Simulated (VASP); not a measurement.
ReB: single point with PBE

ReB:

```xyz
4
Lattice="2.6453 -1.4886 0.0000 2.6453 1.4886 0.0000 -1.2996 0.0000 5.6249" Properties=species:S:1:pos:R:3 pbc="T T T"
Re    1.6706   -1.0541    4.2187
Re    2.3204    1.0541    1.4062
B     1.3226   -0.7443    0.0000
B     0.6728    0.7443    2.8125
```

| Item | Value |
| --- | --- |
| Program | VASP 6.6.1 |
| Task | single point |
| Functional | PBE |
| Potentials or basis | VASP PAW PBE potentials, release 64 (Re, B) |
| Cutoff | 600 eV |
| k mesh | 8 × 8 × 4 |
| Occupations | gaussian, width 0.1 eV |
| Spin | no spin polarisation |

The pressure is 1.5 GPa and the largest force is 0.042 eV/Å. The band gap on the k mesh is zero (bands 10 and 11 overlap by 2.14 eV).

Forces in eV/Å, atoms in the order of the input:
```
Re   0.000  0.042  0.000
Re   0.000 -0.042  0.000
B    0.000  0.000  0.000
B    0.000  0.000  0.000
```

Stress tensor (GPa, compression positive):
```
1.17 0.00 0.15
0.00 0.83 0.00
0.15 0.00 2.50
```

Levels at points of the mesh, in eV from the Fermi level:
| k point | band 7 | band 8 | band 9 | band 10 | band 11 | band 12 | band 13 | band 14 |
| --- | --- | --- | --- | --- | --- | --- | --- | --- |
| (0.00, 0.00, 0.00) | -2.53 | -2.16 | -1.60 | -1.13 | -0.59 | -0.59 | 1.41 | 1.80 |
| (0.50, 0.00, 0.00) | -3.96 | -3.05 | -1.46 | 0.71 | 1.54 | 1.56 | 2.86 | 3.19 |
| (0.50, 0.50, 0.00) | -3.46 | -2.68 | -1.12 | -0.80 | 1.54 | 1.59 | 1.63 | 2.73 |
| (0.00, 0.00, 0.50) | -3.30 | -3.30 | -1.44 | -1.44 | 0.14 | 0.14 | 1.97 | 1.97 |
| (0.50, 0.00, 0.50) | -4.18 | -2.04 | -0.41 | 0.39 | 1.02 | 1.51 | 1.69 | 2.42 |
| (0.50, 0.50, 0.50) | -3.25 | -3.25 | -0.28 | -0.28 | 1.38 | 1.38 | 2.97 | 2.97 |

It took 39 s on 1 thread of Intel(R) Xeon(R) Processor (Emerald Rapids), with other jobs on the host, peak memory 0.22 GiB.

Caveat: spin-orbit coupling is left out, which moves the levels of the heavy elements.
